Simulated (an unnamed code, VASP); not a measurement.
# W: VASP beside the unnamed code

```
CELL_PARAMETERS angstrom
2.96628 0.00000 0.00000
-1.48314 2.56887 0.00000
0.00000 0.00000 12.98640
ATOMIC_POSITIONS crystal
W 0.00000 0.00000 0.75000
W 0.33333 0.66667 0.91728
W 0.66667 0.33333 0.08272
W 0.00000 0.00000 0.25000
W 0.66667 0.33333 0.41728
W 0.33333 0.66667 0.58272
```

Alike in both runs: functional PBE; k mesh 6 × 6 × 1; occupations gaussian, width 0.1 eV; no spin polarisation.

The unnamed code relaxed the structure, and its values are those at the end. VASP's run is a single point on that final structure, the one shown.

|  | VASP | unnamed code |
| --- | --- | --- |
| version | VASP 6.6.1 | unnamed code |
| potentials or method | VASP PAW PBE potentials, release 64 (W_sv) | scalar-relativistic, plane waves, PAW |
| plane-wave cutoff (eV) | 520 | 420 |
| valence electrons in the cell | 84 | 84 |

|  | VASP | unnamed code | unnamed code less VASP |
| --- | --- | --- | --- |
| gap on the k mesh at the Fermi level (eV) | none | none | - |
| pressure (GPa) | 0.5 | 0.0 | -0.51 |
| rms of the force components (eV/Å) | 0.006 | 0.003 | -0.0021 |

A gap of «none» marks a metal or a gap that the smearing closes. The functional is the same, so the differences come from potentials, cutoffs and numerics.

The k mesh is coarse, so the values compare programs but aren't converged. Neither program's run includes spin-orbit coupling.

Cost of the runs:

- unnamed code: 53 s of wall time on 1 thread of an Intel Xeon at 2.5 GHz (Skylake/Cascade Lake), started by `dft run input.yaml --threads 1 --pin off --max-ram 2560MiB --backend cpu --events-out ev --progress --plain --runs-dir out`.

Each time is that of a single run on a shared host, so it is rough. The unnamed code's time covers its whole relaxation, of 8 steps. The unnamed code was a development build.
